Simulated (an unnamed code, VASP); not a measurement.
## Two plane-wave programs on Cd3TeO2

```xyz
6
Lattice="3.3313 1.9233 4.8281 -3.3313 1.9233 4.8281 0.0000 -3.8466 4.8281" Properties=species:S:1:pos:R:3 pbc="T T T"
Cd    1.6656    0.9617    2.4141
Cd   -1.6656    0.9617    2.4141
Cd    0.0000   -1.9233    2.4141
Te    0.0000    0.0000    0.0000
O     0.0000    0.0000    3.3540
O     0.0000    0.0000   11.1303
```

Alike in both runs: functional PBE; k mesh 6 × 6 × 6; no spin polarisation.

The unnamed code relaxed the structure, and its values are those at the end. VASP's run is a single point on that final structure, the one shown.

```csv
,VASP,unnamed code
version,VASP 6.6.1,unnamed code
potentials or method,"VASP PAW PBE potentials, release 64 (Cd, Te, O)","scalar-relativistic, plane waves, PAW"
plane-wave cutoff (eV),600,420
occupations,tetrahedron,tetrahedron-uncorrected
valence electrons in the cell,54,88
```

The unnamed code gave:

* gap on the k mesh at the Fermi level (eV): 0.46
* pressure (GPa): 0.0
* rms of the force components (eV/Å): 0.000

What did VASP give for the same quantities?

gap on the k mesh at the Fermi level (eV): 0.45; pressure (GPa): 0.5; rms of the force components (eV/Å): 0.054.

VASP's potentials hold 54 valence electrons a cell and the unnamed code's 88, so a difference there can come from the potentials and not from the codes. The unnamed code's warnings: band table not solved further, forces under tetrahedra.

Spin-orbit coupling is off throughout.

How long it took:

- unnamed code: 18 s of wall time on 1 thread of an AMD EPYC 9R45 (Zen 5), started by `dft run input.yaml --threads 1 --pin off --max-ram 2560MiB --backend cpu --events-out ev --progress --plain --runs-dir out`.

Each run was timed once on a shared host, so it is rough. The unnamed code's time covers its whole relaxation, of 3 steps. The unnamed code was a development build.
